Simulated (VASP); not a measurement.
A run of VASP 6.6.1 is set up as follows.

POSCAR

```
BSbH2
1.0
    3.7316309718      0.0000000000      0.0000000000
   -1.8658154859      3.2316872191      0.0000000000
    0.0000000000      0.0000000000     32.0000000000
B Sb H
1 1 2
Direct
    0.3333333333      0.6666666667      0.5096137039
    0.6666666667      0.3333333333      0.4897426182
    0.3333333333      0.6666666667      0.5473319649
    0.6666666667      0.3333333333      0.4361242131
```

INCAR.step1

```
SYSTEM = BSbH2
PREC = Accurate
ENCUT = 420
EDIFF = 1E-6
ISMEAR = 0
SIGMA = 0.02
LREAL = .False.
LASPH = .True.
NELM = 120
ALGO = Normal
ISIF = 2
LWAVE = .False.
LCHARG = .True.
LDIPOL = .True.
IDIPOL = 3
DIPOL = 0.5 0.5 0.496
GGA = PE
IVDW = 12
NBANDS = 13
GGA_COMPAT = .False.
NEDOS = 2001
LORBIT = 11
NELMDL = -8
```

File KPOINTS.step1:

```
Automatic mesh
0
Gamma
  9 9 1
  0 0 0
```

INCAR.step2

```
SYSTEM = BSbH2
PREC = Accurate
ENCUT = 420
EDIFF = 1E-6
ISMEAR = -5
SIGMA = 0.02
LREAL = .False.
LASPH = .True.
NELM = 120
ALGO = Normal
ISIF = 2
LWAVE = .False.
LCHARG = .False.
LDIPOL = .True.
IDIPOL = 3
DIPOL = 0.5 0.5 0.496
GGA = PE
IVDW = 12
LORBIT = 11
NEDOS = 2001
ICHARG = 11
GGA_COMPAT = .False.
NELMDL = -8
```

The input KPOINTS.step2:

```
Automatic mesh
0
Gamma
  14 14 1
  0 0 0
```

Potentials or basis: VASP PAW PBE potentials, release 64 (B, Sb, H).

Run with:

```console
$ cat potpaw_PBE.64/B/POTCAR potpaw_PBE.64/Sb/POTCAR potpaw_PBE.64/H/POTCAR > POTCAR
$ cp INCAR.step1 INCAR
$ cp KPOINTS.step1 KPOINTS
$ mpirun -np 1 vasp_std > vasp.out
$ cp INCAR.step2 INCAR
$ cp KPOINTS.step2 KPOINTS
$ mpirun -np 1 vasp_std > vasp.out
```

(1) Predict the dispersion energy per atom.

Answers

(1) -0.097 eV.

Run time: the VASP run behind this (4 atoms in its input) needed 93 s (wall time) on one MPI rank of Intel Xeon 6975P-C (Granite Rapids). The host was shared with other jobs.
